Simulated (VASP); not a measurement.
# HgTe (P3_121) in VASP: a series of runs

HgTe is run at these levels: PBEsol; tasks: single point.

All numbers are computed with VASP 6.6.1; they aren't measurements. Logs are shortened: lines on timing, memory, paths and dates and some standing lists are left out, and cuts for length are marked.

## 1. The cell of the first run

The structure is trigonal, space group P3_121 (No. 152). Conventional cell: a = 4.648 Å, b = 4.648 Å, c = 9.884 Å, α = 90.00°, β = 90.00°, γ = 120.00°. Within 3.6 Å of Hg (site symmetry 2) lie 4 Te at 2.73 to 3.15 Å. Te (site symmetry 2) has 4 Hg at 2.73 to 3.15 Å within 3.6 Å.

## 2. Single point, PBEsol (biaxial strain in the a-b plane: +3.0 %, then relaxed in part)

The input, INCAR:

```
SYSTEM = HgTe
PREC = Accurate ; ENCUT = 520
EDIFF = 1E-6 ; ISMEAR = 0
SIGMA = 0.02 ; LREAL = .False.
LASPH = .True. ; NELM = 80
ALGO = Normal ; ISIF = 2
LWAVE = .False. ; LCHARG = .False.
GGA = PS ; NBANDS = 36
```

The input, KPOINTS:

```
regular mesh
0
Gamma
  12 12 4
  0 0 0
```

The input, POSCAR:

```
HgTe
1.0
    4.6483001232      0.0000000000      0.0000000000
   -2.3241500616      4.0255459911      0.0000000000
    0.0000000000      0.0000000000      9.8839759033
Hg Te
3 3
Direct
    0.3559816755      0.3559816755      0.0000000000
    0.0000000000      0.6440183245      0.6666666667
    0.6440183245      0.0000000000      0.3333333333
    0.4682047599      0.4682047599      0.5000000000
    0.0000000000      0.5317952401      0.1666666667
    0.5317952401      0.0000000000      0.8333333333
```

Potentials or basis: VASP PAW PBE potentials, release 64 (Hg, Te).

The run is started by

```
cat potpaw_PBE.64/Hg/POTCAR potpaw_PBE.64/Te/POTCAR > POTCAR
mpirun -np 1 vasp_std > vasp.out
```

OUTCAR:

```text
SYSTEM = HgTe
   PREC = Accurate
   ENCUT = 520
   EDIFF = 1E-6
   ISMEAR = 0
   LREAL = .False.
   LASPH = .True.
   NELM = 80
   ISIF = 2
   GGA = PS

 ion  position               nearest neighbor table
   1  0.356  0.356  0.000-   6 2.73   5 2.73   6 3.15   5 3.15   5 3.71   6 3.71
   2  0.000  0.644  0.667-   6 2.73   4 2.73   6 3.15   4 3.15   6 3.71   4 3.71
   3  0.644  0.000  0.333-   5 2.73   4 2.73   5 3.15   4 3.15   5 3.71   4 3.71
   4  0.468  0.468  0.500-   3 2.73   2 2.73   3 3.15   2 3.15   2 3.71   3 3.71
   5  0.000  0.532  0.167-   3 2.73   1 2.73   3 3.15   1 3.15   3 3.71   1 3.71
   6  0.532  0.000  0.833-   2 2.73   1 2.73   2 3.15   1 3.15   2 3.71   1 3.71

  LATTYP: Found a hexagonal cell.
 ALAT       =     4.6483001232
 C/A-ratio  =     2.1263635396

  Lattice vectors:

 A1 = (   4.6483001232,   0.0000000000,   0.0000000000)
 A2 = (  -2.3241500616,   4.0255459911,   0.0000000000)
 A3 = (   0.0000000000,   0.0000000000,   9.8839759033)

Analysis of symmetry for initial positions (statically):
=====================================================================
 Subroutine PRICEL returns:
 Original cell was already a primitive cell.

 Routine SETGRP: Setting up the symmetry group for a
 hexagonal supercell.

 Subroutine GETGRP returns: Found  6 space group operations
 (whereof  2 operations were pure point group operations)
 out of a pool of 24 trial point group operations.

The static configuration has the point symmetry C_2 .
 The point group associated with its full space group is D_3 .

Analysis of symmetry for dynamics (positions and initial velocities):
=====================================================================
 Subroutine PRICEL returns:
 Original cell was already a primitive cell.

 Routine SETGRP: Setting up the symmetry group for a
 hexagonal supercell.

 Subroutine GETGRP returns: Found  6 space group operations
 (whereof  2 operations were pure point group operations)
 out of a pool of 24 trial point group operations.

The dynamic configuration has the point symmetry C_2 .
 The point group associated with its full space group is D_3 .

 Subroutine INISYM returns: Found  6 space group operations
 (whereof  2 operations are pure point group operations),
 and found     1 'primitive' translations

----------------------------------------------------------------------------------------

                                     Primitive cell

  volume of cell :     184.9484

  direct lattice vectors                    reciprocal lattice vectors
     4.648300123  0.000000000  0.000000000     0.215132408  0.124206754  0.000000000
    -2.324150062  4.025545991  0.000000000     0.000000000  0.248413508  0.000000000
     0.000000000  0.000000000  9.883975903     0.000000000  0.000000000  0.101173861

  length of vectors
     4.648300123  4.648300123  9.883975903     0.248413508  0.248413508  0.101173861

  position of ions in fractional coordinates (direct lattice)
     0.355981675  0.355981675  0.000000000
     0.000000000  0.644018325  0.666666667
     0.644018325  0.000000000  0.333333333
     0.468204760  0.468204760  0.500000000
     0.000000000  0.531795240  0.166666667
     0.531795240  0.000000000  0.833333333

  ion indices of the primitive-cell ions
   primitive index   ion index
                 1           1
                 2           2
                 3           3
                 4           4
                 5           5
                 6           6

----------------------------------------------------------------------------------------

 KPOINTS: regular mesh

Automatic generation of k-mesh.
 Grid dimensions read from file:
 generate k-points for:   12   12    4

 Generating k-lattice:

  Cartesian coordinates                     Fractional coordinates (reciprocal lattice)
     0.017927701  0.010350563  0.000000000     0.083333333  0.000000000  0.000000000
     0.000000000  0.020701126  0.000000000     0.000000000  0.083333333  0.000000000
     0.000000000  0.000000000  0.025293465     0.000000000  0.000000000  0.250000000

  Length of vectors
     0.020701126  0.020701126  0.025293465

  Shift w.r.t. Gamma in fractional coordinates (k-lattice)
     0.000000000  0.000000000  0.000000000

 Subroutine IBZKPT returns following result:
 ===========================================

 Found     69 irreducible k-points:

 Following reciprocal coordinates:
            Coordinates               Weight
  0.000000  0.000000  0.000000      1.000000
  0.083333  0.000000  0.000000      6.000000
  0.166667  0.000000  0.000000      6.000000
  0.250000  0.000000  0.000000      6.000000
  0.333333  0.000000  0.000000      6.000000
  0.416667  0.000000  0.000000      6.000000
[... 16 lines left out ...]
  0.166667  0.000000  0.250000      6.000000
  0.000000  0.166667  0.250000      6.000000
 [... further k-points ...]
   k-points           NKPTS =     69   k-points in BZ     NKDIM =     69   number of bands    NBANDS=     36
   number of dos      NEDOS =    301   number of ions     NIONS =      6
   total plane-waves  NPLWV = 103680
   dimension x,y,z NGX =    36 NGY =   36 NGZ =   80
   dimension x,y,z NGXF=    72 NGYF=   72 NGZF=  160
   ions per type =               3   3
   NGX,Y,Z   is equivalent  to a cutoff of  12.88, 12.88, 13.46 a.u.
   NGXF,Y,Z  is equivalent  to a cutoff of  25.75, 25.75, 26.91 a.u.
 SYSTEM =  HgTe
   PREC   = accura    normal or accurate (medium, high low for compatibility)
   ISTART =      0    job   : 0-new  1-cont  2-samecut
   ICHARG =      2    charge: 1-file 2-atom 10-const
   ISPIN  =      1    spin polarized calculation?
   LNONCOLLINEAR =      F non collinear calculations
   LSORBIT =      F    spin-orbit coupling
   LASPH  =      T    aspherical Exc in radial PAW
   ENCUT  =  520.0 eV  38.22 Ry    6.18 a.u.   8.64  8.64 18.38*2*pi/ulx,y,z
   NELM   =     80;   NELMIN=  2; NELMDL= -5     # of ELM steps
   EDIFF  = 0.1E-05   stopping-criterion for ELM
   LREAL  =      F    real-space projection
   EDIFFG = 0.1E-04   stopping-criterion for IOM
   NSW    =      0    number of steps for IOM
   IBRION =     -1    ionic relax: 0-MD 1-quasi-New 2-CG
   NFREE  =      0    steps in history (QN), initial steepest desc. (CG)
   ISIF   =      2    stress and relaxation
   ISYM   =      2    0-nonsym 1-usesym 2-fastsym
   POTIM  = 0.5000    time-step for ionic-motion
   TEBEG  =    0.0;   TEEND  =   0.0 temperature during run
   PSTRESS=    0.0 pullay stress
   NELECT =      54.0000    total number of electrons
   NUPDOWN=      -1.0000    fix difference up-down
   EMIN   =  10.00;   EMAX   =-10.00  energy-range for DOS
   EFERMI =   0.00;   METHOD = LEGACY
   ISMEAR =     0;   SIGMA  =   0.02  broadening in eV -4-tet -1-fermi 0-gaus
   EFERMI_NEDOS =   21; number of points for ismear=-14 and -15
   IALGO  =     38    algorithm
   IMIX   =      4    mixing-type and parameters
     AMIX     =   0.40;   BMIX     =  1.00
     AMIX_MAG =   1.60;   BMIX_MAG =  1.00
  volume/ion in A,a.u.               =      30.82       208.02
  Fermi-wavevector in a.u.,A,eV,Ry     =   1.086065  2.052366 16.048582  1.179537
  Thomas-Fermi vector in A             =   2.222193
   LORBIT       =      0    0 simple, 1 ext, 2 COOP (PROOUT), +10 PAW based schemes
   GGA     = PS    functional components
   LHFCALC =     F    Hartree Fock is set to
   AEXX    =    0.0000 exact exchange contribution
   IVDW    =     0    specifies the selected vdW correction
   LEPSILON=     F    determine dielectric tensor
   LRPA    =     F    only Hartree local field effects (RPA)
 non-spin polarized calculation
 Gauss-broadening in eV      SIGMA  =   0.02
  energy-cutoff  :      520.00
  volume of cell :      184.95
 maximum number of plane-waves:      5016
 NGX is ok and might be reduce to    36
   NGX = 17   NGY = 17   NGZ = 37

 number of electron      54.0000001 magnetization

 Free energy of the ion-electron system (eV)
  ---------------------------------------------------
  ext. energy  EPLUGINS =         0.00000000
  ---------------------------------------------------
  free energy    TOTEN  =       -12.85166793 eV

  energy without entropy =      -12.85166793  energy(sigma->0) =      -12.85166793

 E-fermi :   3.7935     XC(G=0):  -9.5642

 val. band max:        3.6641049326   @ k =   0.0000   0.0000   0.5000
 cond. band min:       3.9542274858   @ k =   0.0000   0.0000   0.0000
 fundamental gap:      0.2901225532
 Fermi energy:         3.7935018152

 k-point     1 :       0.0000    0.0000    0.0000
  band No.  band energies     occupation
      1      -8.5154      2.00000
      2      -7.5626      2.00000
      3      -7.5626      2.00000
      4      -3.7360      2.00000
      5      -3.7360      2.00000
      6      -3.4740      2.00000
[... 28 lines left out ...]
     35       7.9420      0.00000
     36       8.9398      0.00000

 k-point     2 :       0.0833    0.0000    0.0000
  band No.  band energies     occupation
      1      -8.4782      2.00000
      2      -7.5572      2.00000
      3      -7.5480      2.00000
      4      -3.7455      2.00000
      5      -3.7432      2.00000
      6      -3.4821      2.00000
[... 28 lines left out ...]
     35       8.1845      0.00000
     36       9.1976      0.00000

 k-point     3 :       0.1667    0.0000    0.0000
  band No.  band energies     occupation
      1      -8.3713      2.00000
      2      -7.5451      2.00000
      3      -7.5076      2.00000
      4      -3.7589      2.00000
      5      -3.7484      2.00000
      6      -3.4740      2.00000
[... 28 lines left out ...]
     35       8.4546      0.00000
     36       8.9905      0.00000

 k-point     4 :       0.2500    0.0000    0.0000
  band No.  band energies     occupation
      1      -8.2095      2.00000
      2      -7.5365      2.00000
      3      -7.4518      2.00000
      4      -3.7571      2.00000
      5      -3.7362      2.00000
      6      -3.4686      2.00000
[... 28 lines left out ...]
     35       8.7342      0.00000
     36       9.1824      0.00000

 k-point     5 :       0.3333    0.0000    0.0000
  band No.  band energies     occupation
      1      -8.0183      2.00000
      2      -7.5442      2.00000
      3      -7.3967      2.00000
      4      -3.7371      2.00000
      5      -3.7088      2.00000
      6      -3.4762      2.00000
[... 655 lines left out ...]
 k-point    22 :       0.0000    0.0833    0.2500
  band No.  band energies     occupation
      1      -8.4103      2.00000
      2      -7.9131      2.00000
      3      -7.2298      2.00000
      4      -3.9508      2.00000
      5      -3.6051      2.00000
      6      -3.4988      2.00000
[... 28 lines left out ...]
     35       8.5222      0.00000
     36       9.1244      0.00000

 k-point    23 :       0.1667    0.0000    0.2500
  band No.  band energies     occupation
      1      -8.3108      2.00000
      2      -7.8420      2.00000
      3      -7.2522      2.00000
      4      -3.9405      2.00000
      5      -3.5819      2.00000
      6      -3.4781      2.00000
[... 28 lines left out ...]
     35       8.4808      0.00000
     36       8.6132      0.00000

 k-point    24 :       0.0000    0.1667    0.2500
  band No.  band energies     occupation
      1      -8.3058      2.00000
      2      -7.8566      2.00000
      3      -7.2397      2.00000
      4      -3.9431      2.00000
      5      -3.5910      2.00000
      6      -3.4869      2.00000
[... 28 lines left out ...]
     35       8.6158      0.00000
     36       9.1866      0.00000

 [... further k-points ...]
[... 5 lines left out ...]
  --------------------------------------------------------------------------------------
  -------------------------------------------------------------------------------------
  Total       -1.0454998     -1.0454998      0.1995124     -0.0000000      0.0000000     -0.0000000
  in kB       -9.0569901     -9.0569901      1.7283425     -0.0000000      0.0000000     -0.0000000
  external PRESSURE =      -5.4618792 kB  Pullay stress =       0.0000000 kB

 VOLUME and BASIS-vectors are now :
 -----------------------------------------------------------------------------
  energy-cutoff  :      520.00
  volume of cell :      184.95
      direct lattice vectors                 reciprocal lattice vectors
     4.648300123  0.000000000  0.000000000     0.215132408  0.124206754  0.000000000
    -2.324150062  4.025545991  0.000000000     0.000000000  0.248413508  0.000000000
     0.000000000  0.000000000  9.883975903     0.000000000  0.000000000  0.101173861

 POSITION                                       TOTAL-FORCE (eV/Angst)
 -----------------------------------------------------------------------------------
      0.82735      1.43302      0.00000         0.002408      0.004170     -0.000000
     -1.49680      2.59253      6.58932         0.002408     -0.004170      0.000000
      2.99359      0.00000      3.29466        -0.004815     -0.000000     -0.000000
      1.08818      1.88478      4.94199        -0.015343     -0.026575     -0.000000
     -1.23597      2.14077      1.64733        -0.015343      0.026575     -0.000000
      2.47194      0.00000      8.23665         0.030686     -0.000000     -0.000000
 -----------------------------------------------------------------------------------
    total drift:                                0.000001      0.000002      0.000000

  FREE ENERGIE OF THE ION-ELECTRON SYSTEM (eV)
  ---------------------------------------------------
  free  energy   TOTEN  =       -12.8516679256 eV

  energy  without entropy=      -12.8516679256  energy(sigma->0) =      -12.85166793
```

It took 12 min on 1 thread of AMD EPYC 7R43 (Zen 3), shared host; peak memory 0.5 GiB.

Results:

- Free energy: -12.8517 eV
- Pressure: -0.5 GPa
- Largest force: 0.031 eV/Å
- Band gap on the k mesh: 0.29 eV, indirect (least direct gap 0.32 eV)

Forces in eV/Å, atoms in the order of the input:
```
Hg   0.002  0.004  0.000
Hg   0.002 -0.004  0.000
Hg  -0.005  0.000  0.000
Te  -0.015 -0.027  0.000
Te  -0.015  0.027  0.000
Te   0.031  0.000  0.000
```

Stress tensor (GPa, compression positive):
```
-0.91  0.00  0.00
 0.00 -0.91  0.00
 0.00  0.00  0.17
```

Caveat: the cell differs from its parent crystal (biaxial strain in the a-b plane: +3.0 %, then relaxed in part); the PAW data sets were made with another functional, which shifts forces and pressure a little; spin-orbit coupling is left out, which moves the levels of the heavy elements. A k mesh can miss the band edges.

(Part 1 of 2 ends here.)
